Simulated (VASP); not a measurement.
A run of VASP 6.6.1 is set up as follows.

File POSCAR:

```
SnSe2
1.0
    3.8660027265      0.0000000000      0.0000000000
   -1.9330013633      3.3480565723      0.0000000000
    0.0000000000      0.0000000000      6.5494608302
Sn Se
1 2
Direct
    0.0000000000      0.0000000000      0.0000000000
    0.3333333333      0.6666666667      0.2418655614
    0.6666666667      0.3333333333      0.7581344386
```

Contents of INCAR.step1:

```
SYSTEM = SnSe2
PREC     = Accurate       ! precision mode
ENCUT    = 600            ! plane-wave cutoff, eV
ISMEAR   = 0              ! smearing method
SIGMA    = 0.05           ! smearing width, eV
LREAL    = .False.        ! projectors in reciprocal space
LASPH    = .True.         ! aspherical terms in the spheres
NELM     = 80             ! most SCF steps
GGA      = PE             ! functional
ALGO     = Normal         ! electronic algorithm
EDIFF    = 1E-4           ! SCF threshold, eV
LWAVE    = .True.         ! write WAVECAR
LCHARG   = .False.        ! write CHGCAR
```

INCAR.step2

```
SYSTEM = SnSe2
PREC     = Accurate       ! precision mode
ENCUT    = 600            ! plane-wave cutoff, eV
EDIFF    = 1E-6           ! SCF threshold, eV
ISMEAR   = 0              ! smearing method
SIGMA    = 0.05           ! smearing width, eV
LREAL    = .False.        ! projectors in reciprocal space
LASPH    = .True.         ! aspherical terms in the spheres
NELM     = 80             ! most SCF steps
ALGO     = Normal         ! electronic algorithm
ISIF     = 4              ! what is computed and relaxed
LWAVE    = .False.        ! write WAVECAR
LCHARG   = .False.        ! write CHGCAR
METAGGA  = R2SCAN         ! meta-GGA
LMIXTAU  = .True.       
IBRION   = 2              ! ionic algorithm
NSW      = 60             ! ionic steps
EDIFFG   = -0.01          ! ionic threshold
ISTART   = 1
```

File KPOINTS:

```
Automatic mesh
0
Gamma
  10 10 6
  0 0 0
```

Potentials or basis: VASP PAW PBE potentials, release 64 (Sn_d, Se).

Run with:

```bash
$ cat potpaw_PBE.64/Sn_d/POTCAR potpaw_PBE.64/Se/POTCAR > POTCAR
$ cp INCAR.step1 INCAR
$ mpirun -np 1 vasp_std > vasp.out
$ cp INCAR.step2 INCAR
$ mpirun -np 1 vasp_std > vasp.out
```

Task: What does it give for the band gap on the k mesh?

Result: 1.04 eV (least direct gap 1.45 eV).

The path:
```tsv
step	energy change (eV)	largest force (eV/Å)	pressure (GPa)	volume (Å³)
1	0.0000	0.1615	-1.13	84.77
2	-0.0021	0.0927	-0.87	84.77
3	-0.0032	0.0190	-0.47	84.77
4	-0.0044	0.0142	-0.29	84.77
5	-0.0047	0.0100	-0.15	84.77
6	-0.0047	0.0102	-0.15	84.77
7	-0.0046	0.0123	-0.22	84.77
8	-0.0047	0.0104	-0.17	84.77
9	-0.0047	0.0007	-0.21	84.77
```

Caveat: the PAW data sets were made with another functional, which shifts forces and pressure a little; spin-orbit coupling is left out, which moves the levels of the heavy elements. A k mesh can miss the band edges.

Timing: the r2SCAN cell relaxation behind this (3 atoms in its input) took 50 min of wall time on one MPI rank of Intel Xeon 8259CL. The host was shared with other jobs, which can slow a run.
